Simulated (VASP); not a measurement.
Set up this calculation in VASP 6.6.1, as the native input.

```
Task                   : single point
Functional             : PBE
Potentials or basis    : VASP PAW PBE potentials, release 64 (Zn, Au)
Cutoff                 : 520 eV
k mesh                 : 6 × 6 × 6
Occupations            : gaussian, width 0.05 eV
Spin                   : no spin polarisation
Dipole correction      : no
Further INCAR settings : ALGO = Normal; EDIFF = 1e-06; NBANDS = 18
```

The structure of ZnAu lies in POSCAR:

```
ZnAu
1.0
    3.1856354784      0.0000000000      0.0000000000
    0.0000000000      3.1856354784      0.0000000000
    0.0000000000      0.0000000000      3.1856354784
Zn Au
1 1
Direct
    0.5000000000      0.5000000000      0.5000000000
    0.0000000000      0.0000000000      0.0000000000
```

The input as run:

INCAR

```
SYSTEM = ZnAu
  PREC = Accurate
  ENCUT = 520
  EDIFF = 1E-6
  ISMEAR = 0
  SIGMA = 0.05
  LREAL = .False.
  LASPH = .True.
  NELM = 100
  ALGO = Normal
  ISIF = 2
  LWAVE = .False.
  LCHARG = .False.
  GGA = PE
  NBANDS = 18
```

KPOINTS

```
Automatic mesh
0
Gamma
  6 6 6
  0 0 0
```

Potentials or basis: VASP PAW PBE potentials, release 64 (Zn, Au).

Launch:

```sh
$ cat potpaw_PBE.64/Zn/POTCAR potpaw_PBE.64/Au/POTCAR > POTCAR
$ mpirun -np 1 vasp_std > vasp.out
```

Results of the run:

```
Pressure               : 0.5 GPa
Band gap on the k mesh : zero (an odd number of electrons rules out a gap without spin polarisation)
```

Caveat: spin-orbit coupling is left out, which moves the levels of the heavy elements.

Wall time 5.4 s on 1 thread of Intel(R) Xeon(R) Platinum 8124M CPU @ 3.00GHz (Skylake/Cascade Lake), on a shared host, peak memory 0.14 GiB.
